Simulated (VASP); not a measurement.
Here is a VASP 6.6.1 calculation.

INCAR

```
PREC = Accurate
ENCUT = 520
EDIFF = 1E-7
ISMEAR = 1
SIGMA = 0.15
LREAL = F
LASPH = T
NELM = 100
ALGO = Normal
ISIF = 2
LWAVE = F
LCHARG = F
GGA = PE
NBANDS = 30
```

KPOINTS

```
Automatic mesh
0
Gamma
  3 3 5
```

File POSCAR:

```
LiH3O2
1.0
    3.5928860000      4.1766250000      0.0783950000
    3.5934080000     -4.1770910000     -0.0485300000
    1.0523560000     -0.0459200000     -2.9528200000
Li O H
2 4 6
Direct
    0.3620050427      0.6981556602      0.5474430853
    0.6844661350      0.3186090758      0.5219135011
    0.3069703050      0.2594630646      0.5897434299
    0.6737500604      0.7381409609      0.3550387952
    0.2114878998      0.8146002960      0.9934469563
    0.7894688470      0.1966499444      1.0058059714
    0.3196113893      0.3120256260      0.2155157887
    0.7730119499      0.7643567939      0.5807306360
    0.2859398587      1.0423115182      0.7316964384
    0.0295143110      0.8145172315      0.0708103620
    0.7412510424      0.0010405097      0.1188443182
    0.9815869035      0.2494256219      0.8620183011
```

Potentials or basis: VASP PAW PBE potentials, release 64 (Li_sv, O, H).

The run is started by

```console
$ cat potpaw_PBE.64/Li_sv/POTCAR potpaw_PBE.64/O/POTCAR potpaw_PBE.64/H/POTCAR > POTCAR
$ mpirun -np 1 vasp_std > vasp.out
```

Predict the largest force.

4.064 eV/Å.

Predict the band gap on the k mesh.

4.11 eV (least direct gap 4.15 eV).

Forces in eV/Å, atoms in the order of the input:
```
Li  -1.550 -0.848  0.257
Li  -0.105 -1.242  0.981
O    0.043 -0.969  3.946
O    1.797  2.161 -0.234
O    0.130 -0.060 -0.310
O    2.525  0.147  0.727
H    0.368  0.573 -3.935
H   -0.882 -0.288  0.264
H   -0.458 -0.274 -0.600
H   -0.181  0.454 -0.092
H   -0.673  0.660 -0.451
H   -1.015 -0.315 -0.554
```

Caveat: the k points lie up to 0.43 Å⁻¹ apart; forces of over 1 eV/Å act on the atoms, so gaps and moduli don't describe the material at rest. A k mesh can miss the band edges.

Timing: the PBE single point behind this (12 atoms in its input) took 71 s of wall time on one MPI rank of Intel Xeon Platinum 8259CL (Skylake/Cascade Lake). The host was shared, so the time is rough.
